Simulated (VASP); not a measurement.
# PbBrF in VASP: further runs, part 2 of 2

VASP 6.6.1.

## 5. Molecular dynamics, PBE

The input, INCAR:

```
SYSTEM = PbBrF
PREC = Accurate
ENCUT = 520
EDIFF = 1E-5
ISMEAR = 0
SIGMA = 0.1
LREAL = .FALSE.
LASPH = .TRUE.
NELM = 100
ALGO = Normal
ISIF = 2
LWAVE = .FALSE.
LCHARG = .FALSE.
GGA = PE
IBRION = 0
NSW = 20
POTIM = 1.5
TEBEG = 300.0
TEEND = 300.0
ISYM = 0
NELMIN = 4
RANDOM_SEED = 761662 0 0
MDALGO = 1
ANDERSEN_PROB = 0.0
```

The input, KPOINTS:

```
regular mesh
0
G
  3 3 3
  0 0 0
```

The input, POSCAR:

```
PbBrF
1.0
    5.2053800000     -0.7202700000      0.2125430000
    0.0237770000      5.1979020000      0.7115050000
   -0.0049260000      0.1527110000      5.2314220000
Pb Br F
2 2 2
Direct
    0.2256050000      0.3082930000      0.2197980000
    0.5756370000      0.4670060000      0.6899400000
    0.8169110000      0.0127970000      0.6180760000
    0.2741720000      0.8843540000      0.8650360000
    0.4672470000      0.8196050000      0.2908680000
    0.8549590000      0.8133590000      0.2160720000
```

Potentials or basis: VASP PAW PBE potentials, release 64 (Pb_d, Br, F).

Run with:

```console
cat potpaw_PBE.64/Pb_d/POTCAR potpaw_PBE.64/Br/POTCAR potpaw_PBE.64/F/POTCAR > POTCAR
mpirun -np 1 vasp_std > vasp.out
```

OUTCAR:

```text
SYSTEM = PbBrF
   PREC = Accurate
   ENCUT = 520
   EDIFF = 1E-5
   ISMEAR = 0
   LREAL = .FALSE.
   LASPH = .TRUE.
   NELM = 100
   ISIF = 2
   GGA = PE
   IBRION = 0
   NSW = 20
   POTIM = 1.5
   TEBEG = 300.0
   ISYM = 0
   NELMIN = 4

 ion  position               nearest neighbor table
   1  0.226  0.308  0.220-   5 2.91   5 2.98   3 3.02   4 3.15   2 3.20   4 3.25   2 3.28
   2  0.576  0.467  0.690-   5 2.68   3 2.91   3 2.94   4 3.09   1 3.20   4 3.23   1 3.28
   3  0.817  0.013  0.618-   2 2.91   2 2.94   1 3.02
   4  0.274  0.884  0.865-   2 3.09   1 3.15   2 3.23   1 3.25
   5  0.467  0.820  0.291-   2 2.68   1 2.91   1 2.98
   6  0.855  0.813  0.216-

IMPORTANT INFORMATION: All symmetrisations will be switched off!
NOSYMM: (Re-)initialisation of all symmetry stuff for point group C_1.

----------------------------------------------------------------------------------------

                                     Primitive cell

  volume of cell :     141.0796

  direct lattice vectors                    reciprocal lattice vectors
     5.205380000 -0.720270000  0.212543000     0.191975036 -0.000906526  0.000207230
     0.023777000  5.197902000  0.711505000     0.026938647  0.193029917 -0.005609391
    -0.004926000  0.152711000  5.231422000    -0.011463409 -0.026216404  0.191907108

  length of vectors
     5.259272226  5.246426394  5.233652745     0.191977288  0.194981293  0.194028471

  position of ions in fractional coordinates (direct lattice)
     0.225605000  0.308293000  0.219798000
     0.575637000  0.467006000  0.689940000
     0.816911000  0.012797000  0.618076000
     0.274172000  0.884354000  0.865036000
     0.467247000  0.819605000  0.290868000
     0.854959000  0.813359000  0.216072000

  ion indices of the primitive-cell ions
   primitive index   ion index
                 1           1
                 2           2
                 3           3
                 4           4
[... 91 lines left out ...]
   IVDW    =     0    specifies the selected vdW correction
   LEPSILON=     F    determine dielectric tensor
   LRPA    =     F    only Hartree local field effects (RPA)
 molecular dynamics for ions
 non-spin polarized calculation
 Gauss-broadening in eV      SIGMA  =   0.10
  energy-cutoff  :      520.00
  volume of cell :      141.08
 maximum number of plane-waves:      3812
   NGX = 19   NGY = 19   NGZ = 19

--------------------------------------- Ionic step        1  -------------------------------------------

 number of electron      55.9999994 magnetization

 Free energy of the ion-electron system (eV)
  ---------------------------------------------------
  ext. energy  EPLUGINS =         0.00000000
  ---------------------------------------------------
  free energy    TOTEN  =       -16.73244240 eV

  energy without entropy =      -16.71417709  energy(sigma->0) =      -16.72330974

------------------------ aborting loop because EDIFF is reached ----------------------------------------

  FORCE on cell =-STRESS in cart. coord.  units (eV):
  Direction    XX          YY          ZZ          XY          YZ          ZX
  --------------------------------------------------------------------------------------
  -------------------------------------------------------------------------------------
  Total       11.2798130     -5.9313214      7.0614694     -2.1600280      1.6326641     -0.5612937
  in kB      128.0997299    -67.3593324     80.1939113    -24.5304598     18.5414275     -6.3743589
  external PRESSURE =      46.9781029 kB  Pullay stress =       0.0000000 kB
[... 127 lines left out ...]
  ENERGY OF THE ELECTRON-ION-THERMOSTAT SYSTEM (eV)
  ---------------------------------------------------
% ion-electron   TOTEN  =       -16.809356  see above
  kinetic energy EKIN   =         0.279500
  kin. lattice  EKIN_LAT=         0.000000  (temperature  432.46 K)
  nose potential ES     =         0.000000
  nose kinetic   EPS    =         0.000000
  ---------------------------------------------------
  total energy   ETOTAL =       -16.529856 eV

[... ionic steps 4 to 17 ...]

--------------------------------------- Ionic step       18  -------------------------------------------

 number of electron      55.9999994 magnetization

------------------------ aborting loop because EDIFF is reached ----------------------------------------
[... 95 lines left out ...]
--------------------------------------- Ionic step       20  -------------------------------------------

 number of electron      56.0000004 magnetization

 Free energy of the ion-electron system (eV)
  ---------------------------------------------------
  ext. energy  EPLUGINS =         0.00000000
  ---------------------------------------------------
  free energy    TOTEN  =       -18.43585572 eV

  energy without entropy =      -18.42095465  energy(sigma->0) =      -18.42840519

 E-fermi :   3.5499     XC(G=0):  -9.2272

 val. band max:        3.4680394387   @ k =   0.0000   0.3333   0.0000
 cond. band min:       3.5815646114   @ k =  -0.3333   0.0000   0.3333
 fundamental gap:      0.1135251727
 Fermi energy:         3.5498790752

 k-point     1 :       0.0000    0.0000    0.0000
  band No.  band energies     occupation
      1     -18.2176      2.00000
      2     -16.7661      2.00000
      3     -14.0069      2.00000
      4     -13.9300      2.00000
      5     -13.8392      2.00000
      6     -13.7955      2.00000
[... 532 lines left out ...]
  ENERGY OF THE ELECTRON-ION-THERMOSTAT SYSTEM (eV)
  ---------------------------------------------------
% ion-electron   TOTEN  =       -18.435856  see above
  kinetic energy EKIN   =         1.905896
  kin. lattice  EKIN_LAT=         0.000000  (temperature 2948.92 K)
  nose potential ES     =         0.000000
  nose kinetic   EPS    =         0.000000
  ---------------------------------------------------
  total energy   ETOTAL =       -16.529960 eV
```

OSZICAR:

```text
N       E                     dE             d eps       ncg     rms          rms(c)
DAV:   1     0.677656910666E+03    0.67766E+03   -0.27217E+04   924   0.180E+03
DAV:   2     0.810841846554E+02   -0.59657E+03   -0.58292E+03   991   0.477E+02
DAV:   3    -0.168677194881E+02   -0.97952E+02   -0.95527E+02  1257   0.206E+02
DAV:   4    -0.218236828235E+02   -0.49560E+01   -0.49395E+01  1071   0.493E+01
[... 124 lines left out ...]
DAV:   1    -0.184324464067E+02   -0.93589E-01   -0.44409E-02  1491   0.558E+00    0.102E-01
DAV:   2    -0.184358322819E+02   -0.33859E-02   -0.34221E-02   924   0.119E+00    0.353E-02
DAV:   3    -0.184358566152E+02   -0.24333E-04   -0.28012E-04  1189   0.114E-01    0.216E-02
DAV:   4    -0.184358557198E+02    0.89539E-06   -0.77639E-06   491   0.195E-02
     20 T=  2949. E= -.16529960E+02 F= -.18435856E+02 E0= -.18428405E+02  EK= 0.19059E+01 SP= 0.00E+00 SK= 0.00E+00
```

It took 9.8 min on 1 thread of AMD EPYC 7R43 (Zen 3), shared host; peak memory 0.28 GiB.

Step by step:
```csv
step,potential energy change (eV),largest force (eV/Å),pressure (GPa),volume (Å³),temperature (K)
1,0.0000,2.6598,4.70,141.08,314
2,-0.0304,2.6331,4.67,141.08,361
3,-0.0769,2.5830,4.59,141.08,432
4,-0.1382,2.5059,4.50,141.08,527
5,-0.2124,2.4137,4.41,141.08,642
6,-0.2971,2.3057,4.25,141.08,773
7,-0.3900,2.1931,4.11,141.08,916
8,-0.4886,2.0823,3.98,141.08,1068
9,-0.5908,1.9798,3.88,141.08,1226
10,-0.6949,1.8911,3.77,141.08,1388
11,-0.7997,1.8194,3.72,141.08,1550
12,-0.9041,1.7644,3.72,141.08,1711
13,-1.0077,1.7254,3.74,141.08,1872
14,-1.1102,1.7491,3.78,141.08,2030
15,-1.2114,1.7732,3.82,141.08,2187
16,-1.3116,1.7925,3.89,141.08,2342
17,-1.4106,1.8059,3.99,141.08,2496
18,-1.5089,1.8124,4.13,141.08,2648
19,-1.6064,1.8118,4.28,141.08,2799
20,-1.7034,1.8031,4.50,141.08,2949
```

Caveat: the k points lie up to 0.41 Å⁻¹ apart; spin-orbit coupling is left out, which moves the levels of the heavy elements.

## 6. Summary

| task | cell | gap on the mesh (eV) | pressure (GPa) | largest force (eV/Å) |
| --- | --- | --- | --- | --- |
| single point | as given, atomic positions A | none | 4.4 | 2.34 |
| single point | as given, atomic positions B | none | 3.9 | 1.82 |
| single point | as given, atomic positions C | none | 4.4 | 1.72 |
| molecular dynamics | as given, atomic positions D | - | - | - |

Alike in all rows: level PBE; potentials or basis VASP PAW PBE potentials, release 64 (Pb_d, Br, F); no spin polarisation; k mesh 3 × 3 × 3; cutoff (eV) 520; smearing gaussian 0.1 eV.

Caveats: all runs use coarse meshes; spin-orbit coupling is left out, which moves the levels of the heavy elements.

Absolute energies hang on the potentials; compare differences alone.

The gap in the log of VASP goes by the Fermi energy; the results here count the filled bands.